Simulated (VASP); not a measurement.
# PbO (P4/nmm) in VASP: settings compared

PbO is run at these levels: PBEsol, PBE; tasks: vibrations by perturbation theory, elastic constants.

Program: VASP 6.6.1. These are calculated values, not measurements. Logs are shortened: lines on timing, memory, paths and dates and some standing lists are left out, and cuts for length are marked.

## (1) The cell of the first run

It takes space group P4/nmm (No. 129, tetragonal). Conventional cell: a = 3.990 Å, b = 3.990 Å, c = 5.010 Å, α = 90.00°, β = 90.00°, γ = 90.00°. Pb (site symmetry 4mm) has 4 O at 2.33 Å within 3.1 Å. O (site symmetry -4m2) has 4 Pb at 2.33 Å and 4 O at 2.82 Å within 3.1 Å.

## (2) Vibrations by perturbation theory, PBEsol

The input, INCAR:

```
SYSTEM = PbO
PREC = Accurate
ENCUT = 600
EDIFF = 1E-8
ISMEAR = 0
SIGMA = 0.01
LREAL = .FALSE.
LASPH = .TRUE.
NELM = 120
ALGO = Normal
ISIF = 2
LWAVE = .FALSE.
LCHARG = .TRUE.
GGA = PS
NBANDS = 28
IBRION = 8
NSW = 1
LEPSILON = .TRUE.
GGA_COMPAT = .FALSE.
```

The input, KPOINTS:

```
regular mesh
0
G
  6 6 6
  0 0 0
```

The input, POSCAR:

```
PbO
1.0
    3.9900000000      0.0000000000      0.0000000000
    0.0000000000      3.9900000000      0.0000000000
    0.0000000000      0.0000000000      5.0100000000
Pb O
2 2
Direct
    0.5000000000      0.0000000000      0.7600000000
    0.0000000000      0.5000000000      0.2400000000
    0.5000000000      0.5000000000      0.0000000000
    0.0000000000      0.0000000000      0.0000000000
```

Potentials or basis: VASP PAW PBE potentials, release 64 (Pb_d, O).

Started as:

```bash
cat potpaw_PBE.64/Pb_d/POTCAR potpaw_PBE.64/O/POTCAR > POTCAR
mpirun -np 1 vasp_std > vasp.out
```

OUTCAR:

```text
SYSTEM = PbO
   PREC = Accurate
   ENCUT = 600
   EDIFF = 1E-8
   ISMEAR = 0
   LREAL = .FALSE.
   LASPH = .TRUE.
   NELM = 120
   ISIF = 2
   GGA = PS
   IBRION = 8
   NSW = 1
   LEPSILON = .TRUE.

 ion  position               nearest neighbor table
   1  0.500  0.000  0.760-   3 2.33   4 2.33   3 2.33   4 2.33   2 3.71   2 3.71   2 3.71   2 3.71
                             2 3.84   2 3.84   2 3.84   2 3.84
   2  0.000  0.500  0.240-   3 2.33   4 2.33   4 2.33   3 2.33   1 3.71   1 3.71   1 3.71   1 3.71
                             1 3.84   1 3.84   1 3.84   1 3.84
   3  0.500  0.500  0.000-   1 2.33   2 2.33   1 2.33   2 2.33
   4  0.000  0.000  0.000-   1 2.33   2 2.33   2 2.33   1 2.33

  LATTYP: Found a simple tetragonal cell.
 ALAT       =     3.9900000000
 C/A-ratio  =     1.2556390977

  Lattice vectors:

 A1 = (   3.9900000000,   0.0000000000,   0.0000000000)
 A2 = (   0.0000000000,   3.9900000000,   0.0000000000)
 A3 = (   0.0000000000,   0.0000000000,   5.0100000000)

Analysis of symmetry for initial positions (statically):
=====================================================================
 Subroutine PRICEL returns:
 Original cell was already a primitive cell.

 Routine SETGRP: Setting up the symmetry group for a
 simple tetragonal supercell.

 Subroutine GETGRP returns: Found 16 space group operations
 (whereof  8 operations were pure point group operations)
 out of a pool of 16 trial point group operations.

The static configuration has the point symmetry D_2d.
 The point group associated with its full space group is D_4h.

Analysis of symmetry for dynamics (positions and initial velocities):
=====================================================================
 Subroutine PRICEL returns:
 Original cell was already a primitive cell.

 Routine SETGRP: Setting up the symmetry group for a
 simple tetragonal supercell.

 Subroutine GETGRP returns: Found 16 space group operations
 (whereof  8 operations were pure point group operations)
 out of a pool of 16 trial point group operations.

The dynamic configuration has the point symmetry D_2d.
 The point group associated with its full space group is D_4h.

 Subroutine INISYM returns: Found 16 space group operations
 (whereof  8 operations are pure point group operations),
 and found     1 'primitive' translations

----------------------------------------------------------------------------------------

                                     Primitive cell

  volume of cell :      79.7597

  direct lattice vectors                    reciprocal lattice vectors
     3.990000000  0.000000000  0.000000000     0.250626566  0.000000000  0.000000000
     0.000000000  3.990000000  0.000000000     0.000000000  0.250626566  0.000000000
     0.000000000  0.000000000  5.010000000     0.000000000  0.000000000  0.199600798

  length of vectors
     3.990000000  3.990000000  5.010000000     0.250626566  0.250626566  0.199600798

  position of ions in fractional coordinates (direct lattice)
     0.500000000  0.000000000  0.760000000
     0.000000000  0.500000000  0.240000000
     0.500000000  0.500000000  0.000000000
     0.000000000  0.000000000  0.000000000

  ion indices of the primitive-cell ions
   primitive index   ion index
                 1           1
                 2           2
                 3           3
                 4           4

----------------------------------------------------------------------------------------

 KPOINTS: regular mesh

Automatic generation of k-mesh.
 Grid dimensions read from file:
 generate k-points for:    6    6    6

[... 899 lines left out ...]
  ---------------------------------------------------
  ---------------------------------------------------
  free energy    TOTEN  =        -1.43721447 eV

  energy without entropy =       -1.43721447

------------------------ aborting loop because EDIFF is reached ----------------------------------------

--------------------------------------- Ionic step        2  -------------------------------------------

------------------------ aborting loop because EDIFF is reached ----------------------------------------

--------------------------------------- Ionic step        3  -------------------------------------------

------------------------ aborting loop because EDIFF is reached ----------------------------------------

 PIEZOELECTRIC TENSOR FIELD DIRECTION 3  (e Angst)
 -----------------------------------------------------------------------------
     0.01148  0.00000  0.00000           ( -0.00002  0.00000  0.00000)
     0.00000  0.01148  0.00000           (  0.00000 -0.00002  0.00000)
     0.00000  0.00000 -0.01928           (  0.00000  0.00000 -0.00001)

 PIEZOELECTRIC TENSOR FIELD DIRECTION 3  (C/m^2)
 -----------------------------------------------------------------------------
     0.00231  0.00000  0.00000
     0.00000  0.00231  0.00000
     0.00000  0.00000 -0.00387

[... ionic steps 4 to 9 ...]

--------------------------------------- Ionic step       10  -------------------------------------------

------------------------ aborting loop because EDIFF is reached ----------------------------------------

[... ionic steps 11 to 11 ...]

--------------------------------------- Ionic step       12  -------------------------------------------

 Free energy of the ion-electron system (eV)
  ---------------------------------------------------
  ---------------------------------------------------
  free energy    TOTEN  =        -0.37073673 eV

  energy without entropy =       -0.37073673

------------------------ aborting loop because EDIFF is reached ----------------------------------------

 INTERNAL STRAIN TENSOR  FOR ION    3  DIRECTION 3   (eV/Angst):
 -----------------------------------------------------------------------------
     6.89741  0.00000  0.00000
     0.00000 -7.00967  0.00000
     0.00000  0.00000  0.10299

 MACROSCOPIC STATIC DIELECTRIC TENSOR (including local field effects in DFT)
 ------------------------------------------------------
           7.019173     0.000000     0.000000
           0.000000     7.019173     0.000000
           0.000000     0.000000     6.378552
 ------------------------------------------------------

 PIEZOELECTRIC TENSOR (including local field effects)  for field in x, y, z        (e  Angst)
          XX          YY          ZZ          XY          YZ          ZX
  --------------------------------------------------------------------------------
  x     0.00000     0.00000     0.00000     0.00000     0.00000     0.00000
  y     0.00000     0.00000     0.00000     0.00000     0.00000     0.00000
  z     0.00000     0.00000     0.00000     0.00000     0.00000     0.00000

 PIEZOELECTRIC TENSOR (including local field effects)  for field in x, y, z        (C/m^2)
          XX          YY          ZZ          XY          YZ          ZX
  --------------------------------------------------------------------------------
  x     0.00000     0.00000     0.00000     0.00000     0.00000     0.00000
  y     0.00000     0.00000     0.00000     0.00000     0.00000     0.00000
  z     0.00000     0.00000     0.00000     0.00000     0.00000     0.00000

 BORN EFFECTIVE CHARGES (including local field effects) (in |e|, cummulative output)
 ---------------------------------------------------------------------------------
 ion    1
    1     3.14668     0.00000     0.00000
    2     0.00000     3.14668     0.00000
    3     0.00000     0.00000     2.32241
 ion    2
    1     3.14668     0.00000     0.00000
    2     0.00000     3.14668     0.00000
    3     0.00000     0.00000     2.32241
 ion    3
    1    -3.14668     0.00000     0.00000
    2     0.00000    -3.14668     0.00000
    3     0.00000     0.00000    -2.32241
 ion    4
    1    -3.14668     0.00000     0.00000
    2     0.00000    -3.14668     0.00000
    3     0.00000     0.00000    -2.32241

 INTERNAL STRAIN TENSOR FOR ION    4 for displacements in x,y,z  (eV/Angst):
          X           Y           Z          XY          YZ          ZX
  --------------------------------------------------------------------------------
  x     0.00000     0.00000     0.00000     0.00000     0.00000    -4.08541
  y     0.00000     0.00000     0.00000     0.00000     3.43002     0.00000
  z    -6.95354     6.95354     0.00000     0.00000     0.00000     0.00000

 SECOND DERIVATIVES (NOT SYMMETRIZED)
 ------------------------------------
               1X          1Y          1Z          2X          2Y          2Z          3X          3Y          3Z          4X          4Y          4Z
  1X    -4.481589    0.000000    0.000000    1.136892    0.000000    0.000000    0.552073    0.000000    0.000000    2.792625    0.000000    0.000000
  1Y     0.000000   -4.481589    0.000000    0.000000    1.136892    0.000000    0.000000    2.792625    0.000000    0.000000    0.552073    0.000000
  1Z     0.000000    0.000000  -12.024946    0.000000    0.000000    4.043511    0.000000    0.000000    3.990718    0.000000    0.000000    3.990718
  2X     1.136892    0.000000    0.000000   -4.481589    0.000000    0.000000    2.792625    0.000000    0.000000    0.552073    0.000000    0.000000
  2Y     0.000000    1.136892    0.000000    0.000000   -4.481589    0.000000    0.000000    0.552073    0.000000    0.000000    2.792625    0.000000
  2Z     0.000000    0.000000    4.043511    0.000000    0.000000  -12.024946    0.000000    0.000000    3.990718    0.000000    0.000000    3.990718
  3X     0.550229    0.000000    0.000000    2.790673    0.000000    0.000000   -6.475660    0.000000    0.000000    3.134757    0.000000    0.000000
  3Y     0.000000    2.790673    0.000000    0.000000    0.550229    0.000000    0.000000   -6.475660    0.000000    0.000000    3.134757    0.000000
  3Z     0.000000    0.000000    3.996886    0.000000    0.000000    3.996886    0.000000    0.000000   -7.292834    0.000000    0.000000   -0.700939
  4X     2.790673    0.000000    0.000000    0.550229    0.000000    0.000000    3.134757    0.000000    0.000000   -6.475660    0.000000    0.000000
  4Y     0.000000    0.550229    0.000000    0.000000    2.790673    0.000000    0.000000    3.134757    0.000000    0.000000   -6.475660    0.000000
  4Z     0.000000    0.000000    3.996886    0.000000    0.000000    3.996886    0.000000    0.000000   -0.700939    0.000000    0.000000   -7.292834

 Eigenvectors and eigenvalues of the dynamical matrix
 ----------------------------------------------------

   1 f  =   12.142549 THz    76.293885 2PiTHz  405.031836 cm-1    50.217525 meV
             X         Y         Z           dx          dy          dz
      1.995000  0.000000  3.807600    -0.025923   -0.039978    0.000000
      0.000000  1.995000  1.202400     0.025923    0.039978    0.000000
      1.995000  1.995000  0.000000    -0.383839    0.591944   -0.000000
      0.000000  0.000000  0.000000     0.383839   -0.591944   -0.000000
[... 71 lines left out ...]
  12 f/i=    0.002283 THz     0.014346 2PiTHz    0.076159 cm-1     0.009443 meV
             X         Y         Z           dx          dy          dz
      1.995000  0.000000  3.807600    -0.000000   -0.000000   -0.681329
      0.000000  1.995000  1.202400    -0.000000   -0.000000   -0.681329
      1.995000  1.995000  0.000000    -0.000000   -0.000000   -0.189185
      0.000000  0.000000  0.000000    -0.000000   -0.000000   -0.189185

--------------------------------------------------------------------------------------------------------

 MACROSCOPIC STATIC DIELECTRIC TENSOR IONIC CONTRIBUTION
 ------------------------------------------------------
          13.440252     0.000000     0.000000
           0.000000    13.440252     0.000000
           0.000000     0.000000     3.063904
 ------------------------------------------------------

 ELASTIC MODULI CONTR FROM IONIC RELAXATION (kBar)
 Direction    XX          YY          ZZ          XY          YZ          ZX
 --------------------------------------------------------------------------------
 XX        -577.7379     11.6333   -461.0569      0.0000     -0.0000      0.0000
 YY          11.6333   -577.7379   -461.0569      0.0000     -0.0000      0.0000
 ZZ        -461.0569   -461.0569   -751.0042      0.0000     -0.0000      0.0000
 XY           0.0000      0.0000      0.0000      0.0000      0.0000      0.0000
 YZ          -0.0000     -0.0000     -0.0000      0.0000   -229.7359     -0.0000
 ZX           0.0000      0.0000      0.0000      0.0000     -0.0000   -299.8590
 --------------------------------------------------------------------------------

 PIEZOELECTRIC TENSOR IONIC CONTR  for field in x, y, z        (C/m^2)
          XX          YY          ZZ          XY          YZ          ZX
  --------------------------------------------------------------------------------
  x    -0.00000    -0.00000    -0.00000     0.00000     0.00000     0.00000
  y     0.00000     0.00000     0.00000     0.00000    -0.00000    -0.00000
  z     0.00000     0.00000     0.00000     0.00000     0.00000     0.00000
```

Run time: 13 min. Hardware: 1 thread of Intel Xeon 6975P-C (Granite Rapids), shared host; peak memory 0.66 GiB.

Results:

* Electronic dielectric tensor (diagonal): 7.02, 7.02, 6.38
* Born charges (mean of the diagonal): Pb +2.87; O -2.87 e
* Highest phonon frequency at Γ, LO-TO splitting left out: 405 cm⁻¹

Phonon frequencies in cm⁻¹ (negative: imaginary):
| q point | frequencies |
| --- | --- |
| (0.000, 0.000, 0.000) | 0 0 0 82 82 145 247 247 335 383 405 405 |

Electronic dielectric tensor:
```
7.02 0.00 0.00
0.00 7.02 0.00
0.00 0.00 6.38
```

Born effective charge tensors (e):
atom 1, Pb
```
3.15 0.00 0.00
0.00 3.15 0.00
0.00 0.00 2.32
```
atom 2, Pb
```
3.15 0.00 0.00
0.00 3.15 0.00
0.00 0.00 2.32
```
atom 3, O
```
-3.15  0.00  0.00
 0.00 -3.15  0.00
 0.00  0.00 -2.32
```
atom 4, O
```
-3.15  0.00  0.00
 0.00 -3.15  0.00
 0.00  0.00 -2.32
```

Caveat: the PAW data sets were made with another functional, which shifts forces and pressure a little; spin-orbit coupling is left out, which moves the levels of the heavy elements.

## (3) Elastic constants, PBE

The input, INCAR:

```
SYSTEM = PbO
PREC     = Accurate       ! precision mode
ENCUT    = 600            ! plane-wave cutoff, eV
EDIFF    = 1E-8           ! SCF threshold, eV
ISMEAR   = -1             ! smearing method
SIGMA    = 0.05           ! smearing width, eV
LREAL    = .False.        ! projectors in reciprocal space
LASPH    = .True.         ! aspherical terms in the spheres
NELM     = 120            ! most SCF steps
ALGO     = Normal         ! electronic algorithm
ISIF     = 3              ! what is computed and relaxed
LWAVE    = .False.        ! write WAVECAR
LCHARG   = .True.         ! write CHGCAR
GGA      = PE             ! functional
IBRION   = 6              ! ionic algorithm
NFREE    = 2            
POTIM    = 0.015          ! step
NSW      = 1              ! ionic steps
GGA_COMPAT= .False.
```

The input, KPOINTS:

```
Automatic mesh
0
Gamma
  5 5 4
  0 0 0
```

POSCAR is that of step 2.

Potentials or basis: VASP PAW PBE potentials, release 64 (Pb_d, O).

Started as:

```bash
cat potpaw_PBE.64/Pb_d/POTCAR potpaw_PBE.64/O/POTCAR > POTCAR
mpirun -np 1 vasp_std > vasp.out
```

It took 7.9 min on 1 thread of AMD EPYC 9R45 (Zen 5), shared host; peak memory 0.28 GiB.

The run converged. Its results:

```
Voigt bulk modulus                                      : 46 GPa
Highest phonon frequency at Γ, LO-TO splitting left out : 414 cm⁻¹
```

Phonon frequencies in cm⁻¹ (negative: imaginary):
```csv
q point,frequencies
"(0.000, 0.000, 0.000)",0 0 0 83 83 147 257 257 337 387 414 414
```

Elastic tensor in Voigt notation (GPa, in the Cartesian axes of the cell as first typed):
```
75 75 22  0  0  0
75 75 22  0  0  0
22 22 29  0  0  0
 0  0  0 18  0  0
 0  0  0  0 18  0
 0  0  0  0  0 59
```

Clamped-ion elastic tensor (GPa):
```
139  70  68   0   0   0
 70 139  68   0   0   0
 68  68 100   0   0   0
  0   0   0  43   0   0
  0   0   0   0  43   0
  0   0   0   0   0  59
```

On the elastic constants: the pressures along x, y and z are 3.4, 3.4 and 2.2 GPa, from OUTCAR's first "in kB" line. VASP's IBRION = 6 tables leave the pressure out of the nine constants of the upper-left block (C11, C12, …, C33). This is a convention, and it matters only for a stressed cell: the moduli and the test of stability need the slopes of stress against strain, which include it. So each of those nine had the mean of the pressures along its two axes added, and the others, such as C44, are unchanged. For a stress that isn't hydrostatic this is approximate, and the constants may still be off by about 1.2 GPa. That makes C11 75 GPa in place of 71, and the Voigt bulk modulus 46 GPa in place of 43.

Caveat: the cell is under stress, which shifts elastic constants; the elastic tensor has a negative eigenvalue, so either the cell is unstable as it stands or the mesh is too thin; spin-orbit coupling is left out, which moves the levels of the heavy elements.

## (4) Elastic constants, PBE

The input, INCAR:

```
SYSTEM = PbO
PREC = Accurate
ENCUT = 600
EDIFF = 1E-8
ISMEAR = 0
SIGMA = 0.01
LREAL = .FALSE.
LASPH = .TRUE.
NELM = 120
ALGO = Normal
ISIF = 3
LWAVE = .FALSE.
LCHARG = .TRUE.
GGA = PE
NBANDS = 28
IBRION = 6
NFREE = 2
POTIM = 0.015
NSW = 1
GGA_COMPAT = .FALSE.
```

The input, KPOINTS:

```
Automatic mesh
0
G
  5 5 5
  0 0 0
```

POSCAR is that of step 3.

Started as:

```bash
cat potpaw_PBE.64/Pb_d/POTCAR potpaw_PBE.64/O/POTCAR > POTCAR
mpirun -np 1 vasp_std > vasp.out
```

Run time: 12 min. Hardware: 1 thread of AMD EPYC 9R45 (Zen 5), shared host; peak memory 0.31 GiB.

Results (log left out):

| Item | Value |
| --- | --- |
| Voigt bulk modulus | 46 GPa |
| Highest phonon frequency at Γ, LO-TO splitting left out | 414 cm⁻¹ |

Phonon frequencies in cm⁻¹ (negative: imaginary):
```
              q point                              frequencies
(0.000, 0.000, 0.000)  0 0 0 83 83 147 257 257 337 387 414 414
```

Elastic tensor in Voigt notation (GPa, in the Cartesian axes of the cell as first typed):
```
75 75 22  0  0  0
75 75 22  0  0  0
22 22 29  0  0  0
 0  0  0 18  0  0
 0  0  0  0 18  0
 0  0  0  0  0 59
```

Clamped-ion elastic tensor (GPa):
```
139  70  68   0   0   0
 70 139  68   0   0   0
 68  68 100   0   0   0
  0   0   0  43   0   0
  0   0   0   0  43   0
  0   0   0   0   0  59
```

On the elastic constants: here the pressures along x, y and z are 3.4, 3.4 and 2.2 GPa, so each of the nine constants of the upper-left block (C11, C12, …, C33) had the mean of the pressures along its two axes added. For a stress that isn't hydrostatic this is approximate, and the constants may still be off by about 1.2 GPa. That makes C11 75 GPa in place of 71, and the Voigt bulk modulus 46 GPa in place of 43.

Caveat: the cell is under stress, which shifts elastic constants; the elastic tensor has a negative eigenvalue, so either the cell is unstable as it stands or the mesh is too thin; spin-orbit coupling is left out, which moves the levels of the heavy elements.
